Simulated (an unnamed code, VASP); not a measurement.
One calculation of MoW2C4, two programs

```xyz
7
Lattice="0.0000 3.4202 3.4202 3.4202 0.0000 3.4202 3.4202 3.4202 0.0000" Properties=species:S:1:pos:R:3 pbc="T T T"
Mo    5.1303    5.1303    5.1303
W     1.7101    1.7101    1.7101
W     3.4202    3.4202    3.4202
C     0.5439    0.5439    0.5439
C     2.8762    2.8762    0.5439
C     2.8762    0.5439    2.8762
C     0.5439    2.8762    2.8762
```

Alike in both runs: functional PBE; k mesh 4 × 4 × 4; occupations gaussian, width 0.2 eV; no spin polarisation.

The unnamed code relaxed the structure, and its values are those at the end. VASP's run is a single point on that final structure, the one shown.

|  | VASP | unnamed code |
| --- | --- | --- |
| version | VASP 6.6.1 | unnamed code |
| potentials or method | VASP PAW PBE potentials, release 64 (Mo_sv, W_sv, C_h) | scalar-relativistic, plane waves, PAW |
| plane-wave cutoff (eV) | 1300 | 420 |
| valence electrons in the cell | 58 | 58 |

|  | VASP | unnamed code | unnamed code less VASP |
| --- | --- | --- | --- |
| gap on the k mesh at the Fermi level (eV) | none | none | - |
| pressure (GPa) | -0.1 | -0.4 | -0.29 |
| rms of the force components (eV/Å) | 0.006 | 0.000 | -0.0061 |

A gap of «none» marks a metal or a gap that the smearing closes. With one functional, cell and mesh, what is left measures potentials, basis and numerics.

The k mesh is coarse, so the values compare programs but aren't converged. Spin-orbit coupling is off throughout.

Run times:

|  | unnamed code | VASP |
| --- | --- | --- |
| wall time | 29 s | not given |
| run on | 1 thread | 1 core |
| processor | Intel Xeon at 2.7 GHz | AMD EPYC 7R13 (Zen 3) |
| launch command | `dft run input.yaml --threads 1 --pin off --max-ram 2560MiB --backend cpu --events-out ev --progress --plain --runs-dir out` | `mpirun -np 1 vasp_std > vasp.out` |

Each run was timed once on a host shared with other jobs, which can slow it. The unnamed code's time covers its whole relaxation, of 8 steps. The unnamed code was a development build.
